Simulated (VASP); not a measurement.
# Ge2Sb2Te5 (P-3m1) in VASP: single point with LDA

Aim: the single point of Ge2Sb2Te5 with LDA.

Everything below comes from runs of VASP 6.6.1. Logs are shortened: lines on timing, memory, paths and dates and some standing lists are left out, and cuts for length are marked.

**1. The cell of the first run**

It takes space group P-3m1 (No. 164, trigonal). Conventional cell: a = 4.196 Å, b = 4.196 Å, c = 16.666 Å, α = 90.00°, β = 90.00°, γ = 120.00°. Ge (site symmetry 3m) has 6 Te at 2.93 to 2.95 Å within 3.9 Å. Within 3.9 Å of Sb (site symmetry 3m) lie 6 Te at 2.96 to 3.13 Å. Te (site symmetry -3m) has 6 Ge at 2.95 Å within 3.9 Å. Te (site symmetry 3m) has 3 Ge at 2.93 Å and 3 Sb at 3.13 Å within 3.9 Å. Within 3.9 Å of Te (site symmetry 3m) lie 3 Sb at 2.96 Å and 3 Te at 3.60 Å.

**2. Single point, LDA**

INCAR

```
PREC = Accurate
ENCUT = 500
EDIFF = 1E-6
ISMEAR = 0
SIGMA = 0.05
LREAL = False
LASPH = True
NELM = 120
ALGO = Normal
ISIF = 2
LWAVE = False
LCHARG = True
LELF = True
LVHAR = True
NBANDS = 44
GGA_COMPAT = False
```

KPOINTS

```
Automatic mesh
0
Gamma
  10 10 2
```

POSCAR

```
Ge2Sb2Te5
1.0
    4.1963721883      0.0000000000      0.0000000000
   -2.0981860942      3.6341649188      0.0000000000
    0.0000000000      0.0000000000     16.6663347980
Ge Sb Te
2 2 5
Direct
    0.3333333333      0.6666666667      0.8993433550
    0.6666666667      0.3333333333      0.1006566450
    0.0000000000      0.0000000000      0.6815626319
    0.0000000000      0.0000000000      0.3184373681
    0.0000000000      0.0000000000      0.0000000000
    0.6666666667      0.3333333333      0.8008144752
    0.3333333333      0.6666666667      0.1991855248
    0.3333333333      0.6666666667      0.5797764038
    0.6666666667      0.3333333333      0.4202235962
```

Potentials or basis: VASP PAW LDA potentials, release 64 (Ge_d, Sb, Te).

Launch:

```console
$ cat potpaw_LDA.64/Ge_d/POTCAR potpaw_LDA.64/Sb/POTCAR potpaw_LDA.64/Te/POTCAR > POTCAR
$ mpirun -np 1 vasp_std > vasp.out
```

OUTCAR:

```text
PREC = Accurate
   ENCUT = 500
   EDIFF = 1E-6
   ISMEAR = 0
   LREAL = False
   LASPH = True
   NELM = 120
   ISIF = 2

 ion  position               nearest neighbor table
   1  0.333  0.667  0.899-   6 2.93   6 2.93   6 2.93   5 2.95   5 2.95   5 2.95
   2  0.667  0.333  0.101-   7 2.93   7 2.93   7 2.93   5 2.95   5 2.95   5 2.95
   3  0.000  0.000  0.682-   8 2.96   8 2.96   8 2.96   6 3.13   6 3.13   6 3.13
   4  0.000  0.000  0.318-   9 2.96   9 2.96   9 2.96   7 3.13   7 3.13   7 3.13
   5  0.000  0.000  0.000-   1 2.95   2 2.95   2 2.95   1 2.95   2 2.95   1 2.95
   6  0.667  0.333  0.801-   1 2.93   1 2.93   1 2.93   3 3.13   3 3.13   3 3.13
   7  0.333  0.667  0.199-   2 2.93   2 2.93   2 2.93   4 3.13   4 3.13   4 3.13
   8  0.333  0.667  0.580-   3 2.96   3 2.96   3 2.96   9 3.60   9 3.60   9 3.60
   9  0.667  0.333  0.420-   4 2.96   4 2.96   4 2.96   8 3.60   8 3.60   8 3.60

  LATTYP: Found a hexagonal cell.
 ALAT       =     4.1963721883
 C/A-ratio  =     3.9716054845

  Lattice vectors:

 A1 = (   4.1963721883,   0.0000000000,   0.0000000000)
 A2 = (  -2.0981860942,   3.6341649188,   0.0000000000)
 A3 = (   0.0000000000,   0.0000000000,  16.6663347980)

Analysis of symmetry for initial positions (statically):
=====================================================================
 Subroutine PRICEL returns:
 Original cell was already a primitive cell.

 Routine SETGRP: Setting up the symmetry group for a
 hexagonal supercell.

 Subroutine GETGRP returns: Found 12 space group operations
 (whereof 12 operations were pure point group operations)
 out of a pool of 24 trial point group operations.

The static configuration has the point symmetry D_3d.

Analysis of symmetry for dynamics (positions and initial velocities):
=====================================================================
 Subroutine PRICEL returns:
 Original cell was already a primitive cell.

 Routine SETGRP: Setting up the symmetry group for a
 hexagonal supercell.

 Subroutine GETGRP returns: Found 12 space group operations
 (whereof 12 operations were pure point group operations)
 out of a pool of 24 trial point group operations.

The dynamic configuration has the point symmetry D_3d.

 Subroutine INISYM returns: Found 12 space group operations
 (whereof 12 operations are pure point group operations),
 and found     1 'primitive' translations

[... 108 lines left out ...]
   EDIFF  = 0.1E-05   stopping-criterion for ELM
   LREAL  =      F    real-space projection
[... 7 lines left out ...]
   TEBEG  =    0.0;   TEEND  =   0.0 temperature during run
   PSTRESS=    0.0 pullay stress
   NELECT =      68.0000    total number of electrons
   NUPDOWN=      -1.0000    fix difference up-down
   EMIN   =  10.00;   EMAX   =-10.00  energy-range for DOS
   EFERMI =   0.00;   METHOD = LEGACY
   ISMEAR =     0;   SIGMA  =   0.05  broadening in eV -4-tet -1-fermi 0-gaus
   EFERMI_NEDOS =   21; number of points for ismear=-14 and -15
   IALGO  =     38    algorithm
   IMIX   =      4    mixing-type and parameters
     AMIX     =   0.40;   BMIX     =  1.00
     AMIX_MAG =   1.60;   BMIX_MAG =  1.00
  volume/ion in A,a.u.               =      28.24       190.58
  Fermi-wavevector in a.u.,A,eV,Ry     =   1.054884  1.993443 15.140307  1.112781
  Thomas-Fermi vector in A             =   2.190062
   LORBIT       =      0    0 simple, 1 ext, 2 COOP (PROOUT), +10 PAW based schemes
   GGA     = CA    functional components
   LHFCALC =     F    Hartree Fock is set to
   AEXX    =    0.0000 exact exchange contribution
   IVDW    =     0    specifies the selected vdW correction
   LEPSILON=     F    determine dielectric tensor
   LRPA    =     F    only Hartree local field effects (RPA)
 non-spin polarized calculation
 Gauss-broadening in eV      SIGMA  =   0.05
  energy-cutoff  :      500.00
  volume of cell :      254.17
 maximum number of plane-waves:      6487
 NGX is ok and might be reduce to    32

 number of electron      68.0000001 magnetization

 Free energy of the ion-electron system (eV)
  ---------------------------------------------------
  ext. energy  EPLUGINS =         0.00000000
  ---------------------------------------------------
  free energy    TOTEN  =       -39.95815836 eV

  energy without entropy =      -39.95786074  energy(sigma->0) =      -39.95800955

 E-fermi :   7.0748     XC(G=0):  -9.9638

 val. band max:        7.0581423560   @ k =   0.0000   0.0000   0.0000
 cond. band min:       7.1101375218   @ k =   0.0000   0.0000   0.0000
 fundamental gap:      0.0519951658
 Fermi energy:         7.0748496702

 k-point     1 :       0.0000    0.0000    0.0000
  band No.  band energies     occupation
      1     -18.0823      2.00000
      2     -18.0823      2.00000
      3     -18.0813      2.00000
      4     -18.0813      2.00000
      5     -18.0734      2.00000
      6     -18.0732      2.00000
[... 1117 lines left out ...]
     43      10.4798      0.00000
     44      10.7184      0.00000

 [... further k-points ...]

------------------------ aborting loop because EDIFF is reached ----------------------------------------

  FORCE on cell =-STRESS in cart. coord.  units (eV):
  Direction    XX          YY          ZZ          XY          YZ          ZX
  --------------------------------------------------------------------------------------
  -------------------------------------------------------------------------------------
  Total        0.3887290      0.3887290      0.6130518     -0.0000000     -0.0000000      0.0000000
  in kB        2.4504099      2.4504099      3.8644616     -0.0000000     -0.0000000      0.0000000
  external PRESSURE =       2.9217605 kB  Pullay stress =       0.0000000 kB

 VOLUME and BASIS-vectors are now :
 -----------------------------------------------------------------------------
  energy-cutoff  :      500.00
  volume of cell :      254.17
      direct lattice vectors                 reciprocal lattice vectors
     4.196372188  0.000000000  0.000000000     0.238301074  0.137583189  0.000000000
    -2.098186094  3.634164919  0.000000000     0.000000000  0.275166379  0.000000000
     0.000000000  0.000000000 16.666334798     0.000000000  0.000000000  0.060001195

 POSITION                                       TOTAL-FORCE (eV/Angst)
 -----------------------------------------------------------------------------------
     -0.00000      2.42278     14.98876         0.000000      0.000000     -0.003956
      2.09819      1.21139      1.67758        -0.000000      0.000000      0.003956
      0.00000      0.00000     11.35915         0.000000      0.000000      0.148612
      0.00000      0.00000      5.30718         0.000000      0.000000     -0.148612
      0.00000      0.00000      0.00000         0.000000      0.000000      0.000000
      2.09819      1.21139     13.34664        -0.000000     -0.000000      0.001474
     -0.00000      2.42278      3.31969         0.000000      0.000000     -0.001474
     -0.00000      2.42278      9.66275        -0.000000      0.000000     -0.178015
      2.09819      1.21139      7.00359         0.000000      0.000000      0.178015
 -----------------------------------------------------------------------------------
    total drift:                                0.000000      0.000000      0.000000

  FREE ENERGIE OF THE ION-ELECTRON SYSTEM (eV)
  ---------------------------------------------------
  free  energy   TOTEN  =       -39.9581583565 eV

  energy  without entropy=      -39.9578607354  energy(sigma->0) =      -39.95800955
```

OSZICAR:

```text
N       E                     dE             d eps       ncg     rms          rms(c)
DAV:   1     0.611872591399E+03    0.61187E+03   -0.26968E+04  3072   0.203E+03
DAV:   2     0.612727118108E+02   -0.55060E+03   -0.52764E+03  2672   0.594E+02
DAV:   3    -0.335816747704E+02   -0.94854E+02   -0.91732E+02  2928   0.152E+02
DAV:   4    -0.399720738694E+02   -0.63904E+01   -0.63126E+01  2964   0.466E+01
DAV:   5    -0.402067240637E+02   -0.23465E+00   -0.23377E+00  3412   0.909E+00    0.125E+01
DAV:   6    -0.400098763277E+02    0.19685E+00   -0.89554E-01  3624   0.446E+00    0.771E+00
DAV:   7    -0.402425696913E+02   -0.23269E+00   -0.18949E+00  3288   0.615E+00    0.356E+00
DAV:   8    -0.399536571240E+02    0.28891E+00   -0.11336E+00  3160   0.452E+00    0.639E-01
DAV:   9    -0.399588788071E+02   -0.52217E-02   -0.11444E-01  2832   0.125E+00    0.595E-01
DAV:  10    -0.399589130580E+02   -0.34251E-04   -0.83620E-03  3476   0.353E-01    0.516E-01
DAV:  11    -0.399586238781E+02    0.28918E-03   -0.35757E-04  3100   0.905E-02    0.425E-01
DAV:  12    -0.399582711832E+02    0.35269E-03   -0.91173E-04  3036   0.989E-02    0.260E-01
DAV:  13    -0.399582364149E+02    0.34768E-04   -0.17346E-04  2824   0.453E-02    0.191E-01
DAV:  14    -0.399582234947E+02    0.12920E-04   -0.12628E-05  2952   0.131E-02    0.177E-01
DAV:  15    -0.399582087531E+02    0.14742E-04   -0.86161E-06  2732   0.102E-02    0.149E-01
DAV:  16    -0.399581558614E+02    0.52892E-04   -0.10197E-04  2500   0.274E-02    0.642E-02
DAV:  17    -0.399581582606E+02   -0.23992E-05   -0.16519E-05  2516   0.149E-02    0.514E-02
DAV:  18    -0.399581583565E+02   -0.95864E-07   -0.50744E-07  1484   0.373E-03
   1 F= -.39958158E+02 E0= -.39958010E+02  d E =-.297621E-03
```

stdout:

```text
POSCAR found type information on POSCAR GeSbTe
 POSCAR found :  3 types and       9 ions
 scaLAPACK will be used
 LDA part: xc-table for (Slater(with rela. corr.)+CA(PZ))
 , standard interpolation
 POSCAR, INCAR and KPOINTS ok, starting setup
 FFT: planning ... GRIDC
 FFT: planning ... GRID_SOFT
 FFT: planning ... GRID
 WAVECAR not read
 entering main loop
```

Wall time 7.6 min (1 thread of Oxide Virtual Turin-like, shared host); peak memory 0.41 GiB.

What came out:

```yaml
Free_energy: -39.9582 eV
Pressure: 0.3 GPa
Largest_force: 0.178 eV/Å
Band_gap_on_the_k_mesh: 0.05 eV
```

Forces on the atoms (eV/Å):
```
Ge   0.000  0.000 -0.004
Ge   0.000  0.000  0.004
Sb   0.000  0.000  0.149
Sb   0.000  0.000 -0.149
Te   0.000  0.000  0.000
Te   0.000  0.000  0.001
Te   0.000  0.000 -0.001
Te   0.000  0.000 -0.178
Te   0.000  0.000  0.178
```

Levels at points of the mesh, in eV from the valence-band top:
```tsv
k point	band 32	band 33	band 34	band 35	band 36	band 37
(0.00, 0.00, 0.00)	-1.20	-0.88	0.00	0.05	0.05	0.17
(0.50, 0.00, 0.00)	-1.80	-1.48	-0.92	0.24	0.84	0.89
(0.00, 0.00, 0.50)	-1.49	-0.76	-0.18	0.29	0.29	0.42
(0.50, 0.00, 0.50)	-2.07	-1.51	-0.64	0.17	0.36	1.45
```

Caveat: spin-orbit coupling is left out, which moves the levels of the heavy elements.
